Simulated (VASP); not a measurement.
# Cr (P6_3/mmc) in VASP: relaxation of cell and atoms with PBEsol

Aim: the relaxation of cell and atoms of Cr with PBEsol.

Program: VASP 6.6.1. These are calculated values, not measurements. Logs are shortened: lines on timing, memory, paths and dates and some standing lists are left out, and cuts for length are marked.

**1. The cell of the first run**

The structure is hexagonal, space group P6_3/mmc (No. 194). The conventional cell has a = 3.764 Å, b = 3.764 Å, c = 4.328 Å, α = 90.00°, β = 90.00°, γ = 120.00°. Cr (site symmetry -6m2) has 5 Cr at 2.16 to 2.17 Å within 2.9 Å. Within 2.9 Å of Cr (site symmetry -6m2) lie 3 Cr at 2.17 Å.

This isn't the form of Cr at room conditions, which is bcc.

**2. Relaxation of cell and atoms, PBEsol**

The input, INCAR:

```
ALGO = Normal ; EDIFF = 1E-6
EDIFFG = -0.01 ; ENCUT = 600
GGA = PS ; IBRION = 2
ISIF = 3 ; ISMEAR = 0
LASPH = T ; LCHARG = F
LREAL = F ; LWAVE = F
NELM = 100 ; NSW = 100
PREC = Accurate ; SIGMA = 0.1
```

The input, KPOINTS:

```
k-points
0
Gamma
  15 15 12
```

The input, POSCAR:

```
Cr
1.0
    3.7639006887      0.0000000000      0.0000000000
   -1.8819503443      3.2596336137      0.0000000000
    0.0000000000      0.0000000000      4.3281395597
Cr
4
Direct
    0.0000000000      0.0000000000      0.2500000000
    0.0000000000      0.0000000000      0.7500000000
    0.3333333333      0.6666666667      0.7500000000
    0.6666666667      0.3333333333      0.2500000000
```

Potentials or basis: VASP PAW PBE potentials, release 64 (Cr_pv).

Run with:

```sh
cat potpaw_PBE.64/Cr_pv/POTCAR > POTCAR
mpirun -np 1 vasp_std > vasp.out
```

OUTCAR:

```text
EDIFF = 1E-6
   EDIFFG = -0.01
   ENCUT = 600
   GGA = PS
   IBRION = 2
   ISIF = 3
   ISMEAR = 0
   LASPH = T
   LREAL = F
   NELM = 100
   NSW = 100
   PREC = Accurate

 ion  position               nearest neighbor table
   1  0.000  0.000  0.250-   2 2.16   2 2.16   4 2.17   4 2.17   4 2.17   3 3.07   3 3.07   3 3.07
                             3 3.07   3 3.07   3 3.07
   2  0.000  0.000  0.750-   1 2.16   1 2.16   3 2.17   3 2.17   3 2.17   4 3.07   4 3.07   4 3.07
                             4 3.07   4 3.07   4 3.07
   3  0.333  0.667  0.750-   2 2.17   2 2.17   2 2.17   4 3.07   4 3.07   1 3.07   1 3.07   4 3.07
                             4 3.07   1 3.07   1 3.07   1 3.07   1 3.07   4 3.07   4 3.07
   4  0.667  0.333  0.250-   1 2.17   1 2.17   1 2.17   3 3.07   3 3.07   2 3.07   2 3.07   3 3.07
                             3 3.07   2 3.07   2 3.07   2 3.07   2 3.07   3 3.07   3 3.07

  LATTYP: Found a hexagonal cell.
 ALAT       =     3.7639006887
 C/A-ratio  =     1.1499080124

  Lattice vectors:

 A1 = (   3.7639006887,   0.0000000000,   0.0000000000)
 A2 = (  -1.8819503443,   3.2596336137,   0.0000000000)
 A3 = (   0.0000000000,   0.0000000000,   4.3281395597)

Analysis of symmetry for initial positions (statically):
=====================================================================
 Subroutine PRICEL returns:
 Original cell was already a primitive cell.

 Routine SETGRP: Setting up the symmetry group for a
 hexagonal supercell.

 Subroutine GETGRP returns: Found 24 space group operations
 (whereof 12 operations were pure point group operations)
 out of a pool of 24 trial point group operations.

The static configuration has the point symmetry D_3d.
 The point group associated with its full space group is D_6h.

Analysis of symmetry for dynamics (positions and initial velocities):
=====================================================================
 Subroutine PRICEL returns:
 Original cell was already a primitive cell.

 Routine SETGRP: Setting up the symmetry group for a
 hexagonal supercell.

 Subroutine GETGRP returns: Found 24 space group operations
 (whereof 12 operations were pure point group operations)
 out of a pool of 24 trial point group operations.

The dynamic configuration has the point symmetry D_3d.
 The point group associated with its full space group is D_6h.

 Subroutine INISYM returns: Found 24 space group operations
 (whereof 12 operations are pure point group operations),
 and found     1 'primitive' translations

----------------------------------------------------------------------------------------

                                     Primitive cell

  volume of cell :      53.1017

  direct lattice vectors                    reciprocal lattice vectors
     3.763900689  0.000000000  0.000000000     0.265681824  0.153391473  0.000000000
    -1.881950344  3.259633614  0.000000000     0.000000000  0.306782945  0.000000000
     0.000000000  0.000000000  4.328139560     0.000000000  0.000000000  0.231046154

  length of vectors
     3.763900689  3.763900689  4.328139560     0.306782945  0.306782945  0.231046154

  position of ions in fractional coordinates (direct lattice)
     0.000000000  0.000000000  0.250000000
     0.000000000  0.000000000  0.750000000
     0.333333333  0.666666667  0.750000000
     0.666666667  0.333333333  0.250000000

  ion indices of the primitive-cell ions
   primitive index   ion index
                 1           1
                 2           2
                 3           3
                 4           4

----------------------------------------------------------------------------------------

 KPOINTS: k-points

Automatic generation of k-mesh.
 Grid dimensions read from file:
 generate k-points for:   15   15   12

 Generating k-lattice:

  Cartesian coordinates                     Fractional coordinates (reciprocal lattice)
     0.017712122  0.010226098  0.000000000     0.066666667  0.000000000  0.000000000
     0.000000000  0.020452196  0.000000000     0.000000000  0.066666667  0.000000000
     0.000000000  0.000000000  0.019253846     0.000000000  0.000000000  0.083333333

  Length of vectors
     0.020452196  0.020452196  0.019253846

  Shift w.r.t. Gamma in fractional coordinates (k-lattice)
     0.000000000  0.000000000  0.000000000

 Subroutine IBZKPT returns following result:
 ===========================================

 Found    189 irreducible k-points:

 Following reciprocal coordinates:
            Coordinates               Weight
  0.000000  0.000000  0.000000      1.000000
  0.066667  0.000000  0.000000      6.000000
  0.133333  0.000000  0.000000      6.000000
  0.200000 -0.000000  0.000000      6.000000
  0.266667  0.000000  0.000000      6.000000
  0.333333  0.000000  0.000000      6.000000
[... 16 lines left out ...]
  0.333333  0.200000  0.000000     12.000000
  0.400000  0.200000  0.000000      6.000000
 [... further k-points ...]
   k-points           NKPTS =    189   k-points in BZ     NKDIM =    189   number of bands    NBANDS=     28
   number of dos      NEDOS =    301   number of ions     NIONS =      4
   total plane-waves  NPLWV =  32400
   dimension x,y,z NGX =    30 NGY =   30 NGZ =   36
   dimension x,y,z NGXF=    60 NGYF=   60 NGZF=   72
   ions per type =               4
   NGX,Y,Z   is equivalent  to a cutoff of  13.25, 13.25, 13.83 a.u.
   NGXF,Y,Z  is equivalent  to a cutoff of  26.50, 26.50, 27.66 a.u.
 SYSTEM =  unknown system
   PREC   = accura    normal or accurate (medium, high low for compatibility)
   ISTART =      0    job   : 0-new  1-cont  2-samecut
   ICHARG =      2    charge: 1-file 2-atom 10-const
   ISPIN  =      1    spin polarized calculation?
   LNONCOLLINEAR =      F non collinear calculations
   LSORBIT =      F    spin-orbit coupling
   LASPH  =      T    aspherical Exc in radial PAW
   ENCUT  =  600.0 eV  44.10 Ry    6.64 a.u.   7.52  7.52  8.64*2*pi/ulx,y,z
   NELM   =    100;   NELMIN=  2; NELMDL= -5     # of ELM steps
   EDIFF  = 0.1E-05   stopping-criterion for ELM
   LREAL  =      F    real-space projection
   EDIFFG = -.1E-01   stopping-criterion for IOM
   NSW    =    100    number of steps for IOM
   IBRION =      2    ionic relax: 0-MD 1-quasi-New 2-CG
   NFREE  =      1    steps in history (QN), initial steepest desc. (CG)
   ISIF   =      3    stress and relaxation
   ISYM   =      2    0-nonsym 1-usesym 2-fastsym
   POTIM  = 0.5000    time-step for ionic-motion
   TEBEG  =    0.0;   TEEND  =   0.0 temperature during run
   PSTRESS=    0.0 pullay stress
   NELECT =      48.0000    total number of electrons
   NUPDOWN=      -1.0000    fix difference up-down
   EMIN   =  10.00;   EMAX   =-10.00  energy-range for DOS
   EFERMI =   0.00;   METHOD = LEGACY
   ISMEAR =     0;   SIGMA  =   0.10  broadening in eV -4-tet -1-fermi 0-gaus
   EFERMI_NEDOS =   21; number of points for ismear=-14 and -15
   IALGO  =     38    algorithm
   IMIX   =      4    mixing-type and parameters
     AMIX     =   0.40;   BMIX     =  1.00
     AMIX_MAG =   1.60;   BMIX_MAG =  1.00
  volume/ion in A,a.u.               =      13.28        89.59
  Fermi-wavevector in a.u.,A,eV,Ry     =   1.582896  2.991241 34.090230  2.505561
  Thomas-Fermi vector in A             =   2.682750
   LORBIT       =      0    0 simple, 1 ext, 2 COOP (PROOUT), +10 PAW based schemes
   GGA     = PS    functional components
   LHFCALC =     F    Hartree Fock is set to
   AEXX    =    0.0000 exact exchange contribution
   IVDW    =     0    specifies the selected vdW correction
   LEPSILON=     F    determine dielectric tensor
   LRPA    =     F    only Hartree local field effects (RPA)
 conjugate gradient relaxation of ions
 non-spin polarized calculation
 Gauss-broadening in eV      SIGMA  =   0.10
  energy-cutoff  :      600.00
  volume of cell :       53.10
 maximum number of plane-waves:      1811
 NGX is ok and might be reduce to    30
   NGX = 15   NGY = 15   NGZ = 17

--------------------------------------- Ionic step        1  -------------------------------------------

 number of electron      47.9999987 magnetization

 Free energy of the ion-electron system (eV)
  ---------------------------------------------------
  ext. energy  EPLUGINS =         0.00000000
  ---------------------------------------------------
  free energy    TOTEN  =       -36.57008025 eV

  energy without entropy =      -36.55541212  energy(sigma->0) =      -36.56274618

------------------------ aborting loop because EDIFF is reached ----------------------------------------

  FORCE on cell =-STRESS in cart. coord.  units (eV):
  Direction    XX          YY          ZZ          XY          YZ          ZX
  --------------------------------------------------------------------------------------
  -------------------------------------------------------------------------------------
  Total        0.3447336      0.3447336     -0.3795703      0.0000000     -0.0000000      0.0000000
  in kB       10.4012597     10.4012597    -11.4523488      0.0000000     -0.0000000      0.0000000
  external PRESSURE =       3.1167236 kB  Pullay stress =       0.0000000 kB
[... 137 lines left out ...]
  energy  without entropy=      -36.5579119067  energy(sigma->0) =      -36.56511575

--------------------------------------- Ionic step        5  -------------------------------------------

 number of electron      47.9999996 magnetization

 Free energy of the ion-electron system (eV)
  ---------------------------------------------------
  ext. energy  EPLUGINS =         0.00000000
  ---------------------------------------------------
  free energy    TOTEN  =       -36.57243622 eV

  energy without entropy =      -36.55801484  energy(sigma->0) =      -36.56522553

 E-fermi :   8.5960     XC(G=0): -12.7999

 val. band max:        8.5955216593   @ k =   0.2000   0.1333   0.0833
 cond. band min:       8.6025388431   @ k =   0.0667   0.0000   0.0000
 fundamental gap:      0.0070171837
 Fermi energy:         8.5960125742

 k-point     1 :       0.0000    0.0000    0.0000
  band No.  band energies     occupation
      1     -34.9292      2.00000
      2     -34.4222      2.00000
      3     -34.4222      2.00000
      4     -34.3056      2.00000
      5     -34.3056      2.00000
      6     -34.0427      2.00000
[... 733 lines left out ...]
     27       9.9486      0.00000
     28      10.5726      0.00000

 [... further k-points ...]
[... 5 lines left out ...]
  --------------------------------------------------------------------------------------
  -------------------------------------------------------------------------------------
  Total        0.0194423      0.0194423      0.0090583      0.0000000      0.0000000      0.0000000
  in kB        0.5858186      0.5858186      0.2729382      0.0000000      0.0000000      0.0000000
  external PRESSURE =       0.4815251 kB  Pullay stress =       0.0000000 kB
[... 19 lines left out ...]
  FREE ENERGIE OF THE ION-ELECTRON SYSTEM (eV)
  ---------------------------------------------------
  free  energy   TOTEN  =       -36.5724362176 eV

  energy  without entropy=      -36.5580148362  energy(sigma->0) =      -36.56522553

 reached required accuracy - stopping structural energy minimisation
```

It took 9.8 min on 1 thread of AMD EPYC 9R45 (Zen 5), shared host; peak memory 0.34 GiB.

Results:

```yaml
Free_energy: -36.5724 eV
Relaxed_volume: 13.29 Å³/atom
Relaxed_cell: a = 3.777 Å, b = 3.777 Å, c = 4.303 Å, α = 90.00°, β = 90.00°, γ = 120.00°
Space_group_after_relaxing_to_0.1_Å: P6_3/mmc (No. 194)
Energy_gained_by_relaxing: 0.6 meV/atom
Ionic_steps: 5
Pressure_after_relaxing: 0.0 GPa
Band_gap_on_the_k_mesh: zero (bands 24 and 25 overlap by 0.48 eV)
```

The path:
| step | energy change (eV) | largest force (eV/Å) | pressure (GPa) | volume (Å³) |
| --- | --- | --- | --- | --- |
| 1 | 0.0000 | 0.0000 | 0.31 | 53.10 |
| 2 | -0.0022 | 0.0000 | -0.47 | 53.30 |
| 3 | -0.0022 | 0.0000 | -0.36 | 53.29 |
| 4 | -0.0022 | 0.0000 | 0.32 | 53.08 |
| 5 | -0.0024 | 0.0000 | 0.05 | 53.17 |

Final structure:
```
CELL_PARAMETERS angstrom
3.77723 0.00000 0.00000
-1.88862 3.27118 0.00000
0.00000 0.00000 4.30345
ATOMIC_POSITIONS crystal
Cr 0.00000 0.00000 0.25000
Cr 0.00000 0.00000 0.75000
Cr 0.33333 0.66667 0.75000
Cr 0.66667 0.33333 0.25000
```

Levels at points of the mesh, in eV from the Fermi level:
| k point | band 22 | band 23 | band 24 | band 25 | band 26 | band 27 |
| --- | --- | --- | --- | --- | --- | --- |
| (0.00, 0.00, 0.00) | -0.64 | -0.64 | 0.16 | 0.16 | 0.69 | 0.69 |
| (0.00, 0.00, 0.50) | -0.31 | -0.31 | -0.31 | 0.57 | 0.57 | 0.57 |

Caveat: the PAW data sets were made with another functional, which shifts forces and pressure a little; the run has no spin polarisation.
